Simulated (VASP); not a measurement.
# C (P6_3/mmc) in VASP: notebook

Runs on C. Level: PBE+D3(BJ). Tasks: single point, relaxation of cell and atoms.

Everything below comes from runs of VASP 6.6.1. Logs are shortened: lines on timing, memory, paths and dates and some standing lists are left out, and cuts for length are marked.

### 1 The cell of the first run

It takes space group P6_3/mmc (No. 194, hexagonal). The conventional cell has a = 2.465 Å, b = 2.465 Å, c = 6.741 Å, α = 90.00°, β = 90.00°, γ = 120.00°. C (site symmetry -6m2) has 3 C at 1.42 Å within 1.9 Å. C (site symmetry -6m2) has 3 C at 1.42 Å within 1.9 Å.

### 2 Single point, PBE+D3(BJ)

Input file INCAR:

```
PREC = Accurate
ENCUT = 600
EDIFF = 1E-6
ISMEAR = 0
SIGMA = 0.1
LREAL = F
LASPH = T
NELM = 120
ALGO = Normal
ISIF = 2
LWAVE = F
LCHARG = T
GGA = PE
IVDW = 12
LELF = T
LVHAR = T
NBANDS = 16
GGA_COMPAT = F
```

Input file KPOINTS:

```
regular mesh
0
Gamma
  21 21 6
```

Input file POSCAR:

```
C
1.0
    2.4647586259      0.0000000000      0.0000000000
   -1.2323793130      2.1345435842      0.0000000000
    0.0000000000      0.0000000000      6.7411247783
C
4
Direct
    0.0000000000      0.0000000000      0.7500000000
    0.0000000000      0.0000000000      0.2500000000
    0.3333333333      0.6666666667      0.7500000000
    0.6666666667      0.3333333333      0.2500000000
```

Potentials or basis: VASP PAW PBE potentials, release 64 (C).

The run is started by

```bash
cat potpaw_PBE.64/C/POTCAR > POTCAR
mpirun -np 1 vasp_std > vasp.out
```

OUTCAR:

```text
PREC = Accurate
   ENCUT = 600
   EDIFF = 1E-6
   ISMEAR = 0
   LREAL = F
   LASPH = T
   NELM = 120
   ISIF = 2
   GGA = PE
   IVDW = 12
 IVDW          = 12

 ion  position               nearest neighbor table
   1  0.000  0.000  0.750-   3 1.42   3 1.42   3 1.42
   2  0.000  0.000  0.250-   4 1.42   4 1.42   4 1.42
   3  0.333  0.667  0.750-   1 1.42   1 1.42   1 1.42
   4  0.667  0.333  0.250-   2 1.42   2 1.42   2 1.42

  LATTYP: Found a hexagonal cell.
 ALAT       =     2.4647586259
 C/A-ratio  =     2.7350040314

  Lattice vectors:

 A1 = (   2.4647586259,   0.0000000000,   0.0000000000)
 A2 = (  -1.2323793130,   2.1345435842,   0.0000000000)
 A3 = (   0.0000000000,   0.0000000000,   6.7411247783)

Analysis of symmetry for initial positions (statically):
=====================================================================
 Subroutine PRICEL returns:
 Original cell was already a primitive cell.

 Routine SETGRP: Setting up the symmetry group for a
 hexagonal supercell.

 Subroutine GETGRP returns: Found 24 space group operations
 (whereof 12 operations were pure point group operations)
 out of a pool of 24 trial point group operations.

The static configuration has the point symmetry D_3d.
 The point group associated with its full space group is D_6h.

Analysis of symmetry for dynamics (positions and initial velocities):
=====================================================================
 Subroutine PRICEL returns:
 Original cell was already a primitive cell.

 Routine SETGRP: Setting up the symmetry group for a
 hexagonal supercell.

 Subroutine GETGRP returns: Found 24 space group operations
 (whereof 12 operations were pure point group operations)
 out of a pool of 24 trial point group operations.

The dynamic configuration has the point symmetry D_3d.
 The point group associated with its full space group is D_6h.

 Subroutine INISYM returns: Found 24 space group operations
 (whereof 12 operations are pure point group operations),
 and found     1 'primitive' translations

----------------------------------------------------------------------------------------

                                     Primitive cell

  volume of cell :      35.4660

  direct lattice vectors                    reciprocal lattice vectors
     2.464758626  0.000000000  0.000000000     0.405719241  0.234242113  0.000000000
    -1.232379313  2.134543584  0.000000000     0.000000000  0.468484227  0.000000000
     0.000000000  0.000000000  6.741124778     0.000000000  0.000000000  0.148343197

  length of vectors
     2.464758626  2.464758626  6.741124778     0.468484227  0.468484227  0.148343197

  position of ions in fractional coordinates (direct lattice)
     0.000000000  0.000000000  0.750000000
     0.000000000  0.000000000  0.250000000
     0.333333333  0.666666667  0.750000000
     0.666666667  0.333333333  0.250000000

  ion indices of the primitive-cell ions
   primitive index   ion index
                 1           1
                 2           2
                 3           3
                 4           4

----------------------------------------------------------------------------------------

 KPOINTS: regular mesh

Automatic generation of k-mesh.
 Grid dimensions read from file:
 generate k-points for:   21   21    6

 Generating k-lattice:

  Cartesian coordinates                     Fractional coordinates (reciprocal lattice)
     0.019319964  0.011154386  0.000000000     0.047619048 -0.000000000  0.000000000
     0.000000000  0.022308773  0.000000000     0.000000000  0.047619048  0.000000000
     0.000000000  0.000000000  0.024723866     0.000000000  0.000000000  0.166666667

  Length of vectors
     0.022308773  0.022308773  0.024723866

  Shift w.r.t. Gamma in fractional coordinates (k-lattice)
     0.000000000  0.000000000  0.000000000

 Subroutine IBZKPT returns following result:
 ===========================================

 Found    192 irreducible k-points:

 Following reciprocal coordinates:
            Coordinates               Weight
  0.000000  0.000000  0.000000      1.000000
  0.047619  0.000000  0.000000      6.000000
  0.095238  0.000000  0.000000      6.000000
  0.142857  0.000000  0.000000      6.000000
  0.190476  0.000000  0.000000      6.000000
  0.238095  0.000000  0.000000      6.000000
[... 16 lines left out ...]
  0.142857  0.095238  0.000000     12.000000
  0.190476  0.095238  0.000000     12.000000
 [... further k-points ...]
   k-points           NKPTS =    192   k-points in BZ     NKDIM =    192   number of bands    NBANDS=     16
   number of dos      NEDOS =    301   number of ions     NIONS =      4
   total plane-waves  NPLWV =  21600
   dimension x,y,z NGX =    20 NGY =   20 NGZ =   54
   dimension x,y,z NGXF=    40 NGYF=   40 NGZF=  108
   ions per type =               4
   NGX,Y,Z   is equivalent  to a cutoff of  13.49, 13.49, 13.32 a.u.
   NGXF,Y,Z  is equivalent  to a cutoff of  26.98, 26.98, 26.63 a.u.
 SYSTEM =  unknown system
   PREC   = accura    normal or accurate (medium, high low for compatibility)
   ISTART =      0    job   : 0-new  1-cont  2-samecut
   ICHARG =      2    charge: 1-file 2-atom 10-const
   ISPIN  =      1    spin polarized calculation?
   LNONCOLLINEAR =      F non collinear calculations
   LSORBIT =      F    spin-orbit coupling
   LASPH  =      T    aspherical Exc in radial PAW
   ENCUT  =  600.0 eV  44.10 Ry    6.64 a.u.   4.92  4.92 13.46*2*pi/ulx,y,z
   NELM   =    120;   NELMIN=  2; NELMDL= -5     # of ELM steps
   EDIFF  = 0.1E-05   stopping-criterion for ELM
   LREAL  =      F    real-space projection
   EDIFFG = 0.1E-04   stopping-criterion for IOM
   NSW    =      0    number of steps for IOM
   IBRION =     -1    ionic relax: 0-MD 1-quasi-New 2-CG
   NFREE  =      0    steps in history (QN), initial steepest desc. (CG)
   ISIF   =      2    stress and relaxation
   ISYM   =      2    0-nonsym 1-usesym 2-fastsym
   POTIM  = 0.5000    time-step for ionic-motion
   TEBEG  =    0.0;   TEEND  =   0.0 temperature during run
   PSTRESS=    0.0 pullay stress
   NELECT =      16.0000    total number of electrons
   NUPDOWN=      -1.0000    fix difference up-down
   EMIN   =  10.00;   EMAX   =-10.00  energy-range for DOS
   EFERMI =   0.00;   METHOD = LEGACY
   ISMEAR =     0;   SIGMA  =   0.10  broadening in eV -4-tet -1-fermi 0-gaus
   EFERMI_NEDOS =   21; number of points for ismear=-14 and -15
   IALGO  =     38    algorithm
   IMIX   =      4    mixing-type and parameters
     AMIX     =   0.40;   BMIX     =  1.00
     AMIX_MAG =   1.60;   BMIX_MAG =  1.00
  volume/ion in A,a.u.               =       8.87        59.83
  Fermi-wavevector in a.u.,A,eV,Ry     =   1.255580  2.372701 21.449312  1.576480
  Thomas-Fermi vector in A             =   2.389329
   LORBIT       =      0    0 simple, 1 ext, 2 COOP (PROOUT), +10 PAW based schemes
   GGA     = PE    functional components
   LHFCALC =     F    Hartree Fock is set to
   AEXX    =    0.0000 exact exchange contribution
   IVDW    =    12    specifies the selected vdW correction
   LEPSILON=     F    determine dielectric tensor
   LRPA    =     F    only Hartree local field effects (RPA)
 non-spin polarized calculation
 Gauss-broadening in eV      SIGMA  =   0.10
  energy-cutoff  :      600.00
  volume of cell :       35.47
 maximum number of plane-waves:      1215
 NGX is ok and might be reduce to    20

 number of electron      16.0000001 magnetization

 Free energy of the ion-electron system (eV)
  ---------------------------------------------------
  ext. energy  EPLUGINS =         0.00000000
  ---------------------------------------------------
  free energy    TOTEN  =       -36.85747932 eV

  energy without entropy =      -36.85688868  energy(sigma->0) =      -36.85718400

 E-fermi :   4.6337     XC(G=0): -10.2919

 val. band max:        4.6308840812   @ k =   0.3333   0.3333   0.5000
 cond. band min:       4.6420394350   @ k =   0.3333   0.3333   0.3333
 fundamental gap:      0.0111553538
 Fermi energy:         4.6336871492

 k-point     1 :       0.0000    0.0000    0.0000
  band No.  band energies     occupation
      1     -15.0115      2.00000
      2     -14.7222      2.00000
      3      -3.8577      2.00000
      4      -1.9370      2.00000
      5       1.6197      2.00000
      6       1.6197      2.00000
[... 8 lines left out ...]
     15      16.0021      0.00000
     16      16.2059      0.00000

 k-point     2 :       0.0476    0.0000    0.0000
  band No.  band energies     occupation
      1     -14.9574      2.00000
      2     -14.6690      2.00000
      3      -3.7920      2.00000
      4      -1.8755      2.00000
      5       1.3966      2.00000
      6       1.4196      2.00000
[... 8 lines left out ...]
     15      15.8080      0.00000
     16      16.0235      0.00000

 k-point     3 :       0.0952    0.0000    0.0000
  band No.  band energies     occupation
      1     -14.7952      2.00000
      2     -14.5096      2.00000
      3      -3.5951      2.00000
      4      -1.6914      2.00000
      5       0.7719      2.00000
      6       0.8078      2.00000
[... 8 lines left out ...]
     15      15.3158      0.00000
     16      15.5056      0.00000

 k-point     4 :       0.1429    0.0000    0.0000
  band No.  band energies     occupation
      1     -14.5255      2.00000
      2     -14.2446      2.00000
      3      -3.2686      2.00000
      4      -1.3868      2.00000
      5      -0.1533      2.00000
      6      -0.1009      2.00000
[... 8 lines left out ...]
     15      14.9330      0.00000
     16      15.5524      0.00000
[... 324 lines left out ...]
 k-point    22 :       0.0952    0.0952    0.0000
  band No.  band energies     occupation
      1     -14.3640      2.00000
      2     -14.0860      2.00000
      3      -3.0736      2.00000
      4      -1.2053      2.00000
      5      -0.4892      2.00000
      6      -0.4551      2.00000
[... 8 lines left out ...]
     15      14.9052      0.00000
     16      15.6681      0.00000

 k-point    23 :       0.1429    0.0952    0.0000
  band No.  band energies     occupation
      1     -13.9887      2.00000
      2     -13.7171      2.00000
      3      -2.6214      2.00000
      4      -1.4381      2.00000
      5      -1.3866      2.00000
      6      -0.7866      2.00000
[... 8 lines left out ...]
     15      15.6666      0.00000
     16      15.9708      0.00000

 k-point    24 :       0.1905    0.0952    0.0000
  band No.  band energies     occupation
      1     -13.5087      2.00000
      2     -13.2455      2.00000
      3      -2.5466      2.00000
      4      -2.4698      2.00000
      5      -2.0469      2.00000
      6      -0.8768      2.00000
[... 8 lines left out ...]
     15      16.5366      0.00000
     16      16.7508      0.00000

 [... further k-points ...]

------------------------ aborting loop because EDIFF is reached ----------------------------------------

 Edisp (eV)   -0.62193

 E8    (eV) :    -0.1761

  FORCE on cell =-STRESS in cart. coord.  units (eV):
  Direction    XX          YY          ZZ          XY          YZ          ZX
  --------------------------------------------------------------------------------------
  -------------------------------------------------------------------------------------
  Total       0.06361     0.06361    -0.07684    -0.00000     0.00000     0.00000
  in kB       2.87372     2.87372    -3.47113    -0.00000     0.00000     0.00000
  external pressure =        0.76 kB  Pullay stress =        0.00 kB

 VOLUME and BASIS-vectors are now :
 -----------------------------------------------------------------------------
  energy-cutoff  :      600.00
  volume of cell :       35.47
      direct lattice vectors                 reciprocal lattice vectors
     2.464758626  0.000000000  0.000000000     0.405719241  0.234242113  0.000000000
    -1.232379313  2.134543584  0.000000000     0.000000000  0.468484227  0.000000000
     0.000000000  0.000000000  6.741124778     0.000000000  0.000000000  0.148343197

 POSITION                                       TOTAL-FORCE (eV/Angst)
 -----------------------------------------------------------------------------------
      0.00000      0.00000      5.05584        -0.000000     -0.000000     -0.000000
      0.00000      0.00000      1.68528        -0.000000      0.000000      0.000000
     -0.00000      1.42303      5.05584         0.000000     -0.000000     -0.000000
      1.23238      0.71151      1.68528         0.000000      0.000000      0.000000
 -----------------------------------------------------------------------------------
    total drift:                                0.000000     -0.000000     -0.000000

  FREE ENERGIE OF THE ION-ELECTRON SYSTEM (eV)
  ---------------------------------------------------
  free  energy   TOTEN  =       -37.4794055873 eV

  energy  without entropy=      -37.4788149540  energy(sigma->0) =      -37.47911027
```

Run time: 2.7 min. Hardware: 1 thread of Intel Xeon 8259CL, shared host; peak memory 0.23 GiB.

What came out:

| Item | Value |
| --- | --- |
| Free energy | -37.4794 eV |
| Pressure | 0.1 GPa |
| Band gap on the k mesh | zero (bands 8 and 9 overlap by 0.02 eV) |
| Dispersion energy per atom | -0.155 eV |

Stress tensor (GPa, compression positive):
```
 0.29  0.00  0.00
 0.00  0.29  0.00
 0.00  0.00 -0.35
```

Levels at points of the mesh, in eV from the Fermi level:
| k point | band 4 | band 5 | band 6 | band 7 | band 8 | band 9 | band 10 | band 11 | band 12 | band 13 |
| --- | --- | --- | --- | --- | --- | --- | --- | --- | --- | --- |
| (0.00, 0.00, 0.00) | -6.57 | -3.01 | -3.01 | -3.00 | -3.00 | 4.25 | 8.33 | 8.33 | 8.38 | 8.38 |
| (0.00, 0.00, 0.50) | -7.62 | -3.01 | -3.01 | -3.01 | -3.01 | 6.85 | 6.85 | 8.35 | 8.35 | 8.35 |

### 3 Relaxation of cell and atoms, PBE+D3(BJ)

This run uses another cell than the first one, of 8.97 Å³/atom.

Input file INCAR:

```
SYSTEM = C
  PREC = Accurate
  ENCUT = 600
  EDIFF = 1E-7
  ISMEAR = 0
  SIGMA = 0.1
  LREAL = .FALSE.
  LASPH = .TRUE.
  NELM = 120
  ALGO = Normal
  ISIF = 3
  LWAVE = .FALSE.
  LCHARG = .FALSE.
  GGA = PE
  IVDW = 12
  IBRION = 2
  NSW = 50
  EDIFFG = -0.003
  GGA_COMPAT = .FALSE.
  NELMIN = 4
```

Input file KPOINTS:

```
regular mesh
0
G
  21 21 6
  0 0 0
```

Input file POSCAR:

```
C
1.0
    2.4748155926      0.0000000000      0.0000000000
   -1.2374077963      2.1432531728      0.0000000000
    0.0000000000      0.0000000000      6.7646020968
C
4
Direct
    0.0000000000      0.0000000000      0.7500000000
    0.0000000000      0.0000000000      0.2500000000
    0.3333333333      0.6666666667      0.7500000000
    0.6666666667      0.3333333333      0.2500000000
```

Potentials or basis: VASP PAW PBE potentials, release 64 (C).

The run is started by

```bash
cat potpaw_PBE.64/C/POTCAR > POTCAR
mpirun -np 1 vasp_std > vasp.out
```

Wall time 12 min (1 thread of Intel Xeon 8259CL, shared host); peak memory 0.23 GiB.

The run converged. Its results:

```
Free energy                           : -37.4811 eV
Relaxed volume                        : 8.78 Å³/atom
Relaxed cell                          : a = 2.465 Å, b = 2.465 Å, c = 6.676 Å, α = 90.00°, β = 90.00°, γ = 120.00°
Space group after relaxing (to 0.1 Å) : P6_3/mmc (No. 194)
Energy gained by relaxing             : 1.2 meV/atom
Ionic steps                           : 11
Pressure after relaxing               : 0.0 GPa
Band gap on the k mesh                : zero (bands 8 and 9 overlap by 0.03 eV)
Dispersion energy per atom            : -0.157 eV
```

Step by step:
| step | energy change (eV) | largest force (eV/Å) | pressure (GPa) | volume (Å³) |
| --- | --- | --- | --- | --- |
| 1 | 0.0000 | 0.0000 | -3.41 | 35.88 |
| 2 | 0.0222 | 0.0000 | 8.48 | 34.90 |
| 3 | -0.0043 | 0.0000 | -0.17 | 35.60 |
| 4 | -0.0043 | 0.0000 | -0.10 | 35.59 |
| 5 | -0.0044 | 0.0000 | -0.09 | 35.55 |
| 6 | -0.0046 | 0.0000 | -0.05 | 35.44 |
| 7 | -0.0049 | 0.0000 | 0.02 | 35.23 |
| 8 | -0.0049 | 0.0000 | 0.06 | 35.12 |
| 9 | -0.0049 | 0.0000 | 0.05 | 35.13 |
| 10 | -0.0049 | 0.0000 | -0.46 | 35.17 |
| 11 | -0.0049 | 0.0000 | 0.00 | 35.13 |

Final structure:
```yaml
crystal:
  lattice:
    - [2.46518, 0.00000, 0.00000]
    - [-1.23259, 2.13490, 0.00000]
    - [0.00000, 0.00000, 6.67591]
  atoms:
    - { symbol: C, position: [0.00000, 0.00000, 0.75000] }
    - { symbol: C, position: [0.00000, 0.00000, 0.25000] }
    - { symbol: C, position: [0.33333, 0.66667, 0.75000] }
    - { symbol: C, position: [0.66667, 0.33333, 0.25000] }
```

Levels at points of the mesh, in eV from the Fermi level:
| k point | band 5 | band 6 | band 7 | band 8 | band 9 | band 10 | band 11 | band 12 |
| --- | --- | --- | --- | --- | --- | --- | --- | --- |
| (0.00, 0.00, 0.00) | -3.01 | -3.01 | -2.99 | -2.99 | 4.34 | 8.33 | 8.33 | 8.38 |
| (0.00, 0.00, 0.50) | -3.00 | -3.00 | -3.00 | -3.00 | 7.02 | 7.02 | 8.35 | 8.35 |
